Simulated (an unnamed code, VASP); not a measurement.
# One calculation of Cu16F, two programs

```
Cu F
1.0
     5.10531    0.00000    0.00000
     0.00000    5.10531    0.00000
     0.00000    0.00000   21.91500
Cu F
16 1
Direct
  0.25000 0.25000 0.11408
  0.75000 0.25000 0.11408
  0.25000 0.75000 0.11408
  0.75000 0.75000 0.11408
  0.00000 0.00000 0.19644
  0.50000 0.00000 0.19644
  0.00000 0.50000 0.19644
  0.50000 0.50000 0.19644
  0.24999 0.24436 0.27815
  0.74998 0.24851 0.27727
  0.24998 0.75571 0.27816
  0.74999 0.75153 0.27727
  0.00747 0.99997 0.36037
  0.49236 0.00012 0.36037
  0.00246 0.49999 0.35466
  0.49755 0.50010 0.35466
  0.74988 0.00064 0.42700
```

Alike in both runs: task single point; functional PBE; dispersion D3(BJ); k mesh 2 × 2 × 1; occupations methfessel-paxton of order 1, width 0.1 eV; no spin polarisation.

|  | VASP | unnamed code |
| --- | --- | --- |
| version | VASP 6.6.1 | unnamed code |
| potentials or method | VASP PAW PBE potentials, release 64 (Cu, F) | scalar-relativistic, plane waves, PAW |
| plane-wave cutoff (eV) | 520 | 420 |
| valence electrons in the cell | 183 | 311 |

|  | VASP | unnamed code | unnamed code less VASP |
| --- | --- | --- | --- |
| rms of the force components (eV/Å) | 0.125 | 0.125 | +0.0006 |

Atom by atom the forces differ by 0.018 eV/Å (rms over components). VASP's potentials hold 183 valence electrons a cell and the unnamed code's 311, so a difference there can come from the potentials and not from the codes.

The k mesh is coarse, so the values compare programs but aren't converged.

Time and hardware:

|  | VASP | unnamed code |
| --- | --- | --- |
| wall time | not given | 5.5 s |
| run on | 1 core | 2 threads |
| processor | virtual AMD Turin | AMD EPYC 7R13 (Zen 3) |
| GPUs | none | 1 NVIDIA H100 GPU |
| launch command | `mpirun -np 1 vasp_std > vasp.out` | not recorded |

Each time is that of a single run on a host shared with other jobs, which can slow it. A time includes anything else that the run computed. The unnamed code was a development build. These times show the scale of the cost.
